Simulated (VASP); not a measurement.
Here is a VASP 6.6.1 calculation.

The input INCAR:

```
SYSTEM = WS2
PREC = Accurate
ENCUT = 520
EDIFF = 1E-6
ISMEAR = 0
SIGMA = 0.05
LREAL = .FALSE.
LASPH = .TRUE.
NELM = 80
ALGO = Normal
ISIF = 2
LWAVE = .FALSE.
LCHARG = .FALSE.
GGA = PS
NBANDS = 20
```

Contents of KPOINTS:

```
regular mesh
0
G
  12 12 2
  0 0 0
```

File POSCAR:

```
WS2
1.0
    3.1457762098      0.0000000000      0.0000000000
   -1.5728881049      2.7788085545      0.0000000000
    0.0000000000      0.0000000000     16.9534209708
W S
1 2
Direct
    0.3333333333      0.6666666667      0.0000000000
    0.6666666667      0.3333333333      0.9075761480
    0.6666666667      0.3333333333      0.0924238520
```

Potentials or basis: VASP PAW PBE potentials, release 64 (W_sv, S).

Command:

```console
$ cat potpaw_PBE.64/W_sv/POTCAR potpaw_PBE.64/S/POTCAR > POTCAR
$ mpirun -np 1 vasp_std > vasp.out
```

(1) Predict the largest force.

(2) What does it give for the band gap on the k mesh?

Results:

(1) 0.215 eV/Å.

(2) 1.83 eV.

Caveat: the cell differs from its parent crystal (strain +0.0200 x Voigt [0, 1, 0, 0, 0, 0]); there is no dipole correction, which matters where the two faces differ; the PAW data sets were made with another functional, which shifts forces and pressure a little; spin-orbit coupling is left out, which moves the levels of the heavy elements.

Timing: the PBEsol single point behind this (3 atoms in its input) needed 6.3 min of wall time on one MPI rank of AMD EPYC (Zen 3). The host was shared with other jobs, which can slow a run.
